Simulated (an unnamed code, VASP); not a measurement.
## Rh: VASP beside the unnamed code

Contents of INCAR:

```
SYSTEM = Rh
PREC     = Accurate       ! precision mode
ENCUT    = 520            ! plane-wave cutoff, eV
EDIFF    = 1E-7           ! SCF threshold, eV
ISMEAR   = -1             ! smearing method
SIGMA    = 0.08           ! smearing width, eV
LREAL    = .False.        ! projectors in reciprocal space
LASPH    = .True.         ! aspherical terms in the spheres
NELM     = 100            ! most SCF steps
ALGO     = Normal         ! electronic algorithm
ISIF     = 2              ! what is computed and relaxed
LWAVE    = .False.        ! write WAVECAR
LCHARG   = .False.        ! write CHGCAR
LDIPOL   = .True.       
IDIPOL   = 3            
DIPOL    = 0.5 0.5 0.500
NBANDS   = 46             ! bands
```

KPOINTS

```
regular mesh
0
Gamma
  16 16 1
  0 0 0
```

File POSCAR:

```
Rh
1.0
    2.6548623924      0.0000000000      0.0000000000
   -1.3274311962      2.2991782754      0.0000000000
    0.0000000000      0.0000000000     24.6707000000
Rh
5
Direct
    0.8333333330      0.1666666670      0.3242704046
    0.1666666670      0.8333333330      0.4121352021
    0.5000000000      0.5000000000      0.5000000000
    0.8333333330      0.1666666670      0.5878647979
    0.1666666670      0.8333333330      0.6757295954
```

Input for the unnamed code:

```yaml
crystal:
  lattice:
    - [2.6548623924, 0.0, 0.0]
    - [-1.3274311962, 2.2991782754, 0.0]
    - [0.0, 0.0, 24.6707]
  atoms:
    - { symbol: Rh, position: [0.833333333, 0.166666667, 0.3242704046] }
    - { symbol: Rh, position: [0.166666667, 0.833333333, 0.4121352021] }
    - { symbol: Rh, position: [0.5, 0.5, 0.5] }
    - { symbol: Rh, position: [0.833333333, 0.166666667, 0.5878647979] }
    - { symbol: Rh, position: [0.166666667, 0.833333333, 0.6757295954] }
kpoints:
  mp_grid: { grid: [16, 16, 1] }
scf:
  occupations: { method: fermi_dirac, width: 0.08 }
hamiltonian:
  xc: lda
  pseudopotentials: { kind: paw }
output:
  forces: true
  stress: true
  eigenvalues: true
  populations: true
efield:
  axis: 3
  amplitude: 0
  dipole_correction: true
```

Alike in both runs: task single point; functional LDA; k mesh 16 × 16 × 1; occupations fermi-dirac, width 0.08 eV; no spin polarisation.

|  | VASP | unnamed code |
| --- | --- | --- |
| version | VASP 6.6.1 | unnamed code |
| potentials or method | VASP PAW LDA potentials, release 64 (Rh_pv) | PAW with the unnamed code's default frozen-core files, scalar-relativistic |
| plane-wave cutoff (eV) | 520 | 420 |
| valence electrons in the cell | 75 | 85 |

The unnamed code gave:

- rms of the force components (eV/Å): 0.172

Estimate VASP's values.

rms of the force components (eV/Å): 0.163.

LDA's correlation is that of Perdew and Zunger in VASP and of Perdew and Wang (1992) in the unnamed code. Atom by atom the forces differ by 0.013 eV/Å (rms over components). VASP's potentials hold 75 valence electrons a cell and the unnamed code's 85, so a difference there can come from the potentials and not from the codes.

Time and hardware:

|  | VASP | unnamed code |
| --- | --- | --- |
| wall time | not given | 18 s |
| run on | 1 core | 2 threads |
| processor | Intel Xeon Platinum 8488C (Sapphire Rapids) | Intel Xeon Platinum 8259CL (Skylake/Cascade Lake) |
| launch command | `mpirun -np 1 vasp_std > vasp.out` | `dft run input.yaml --threads 2 --pin off --max-ram 4096MiB --backend cpu --events-out ev --progress --plain --runs-dir out` |

Each run was timed once on a host shared with other jobs, which can slow it. A run may also have computed things that aren't shown. The unnamed code was a development build.
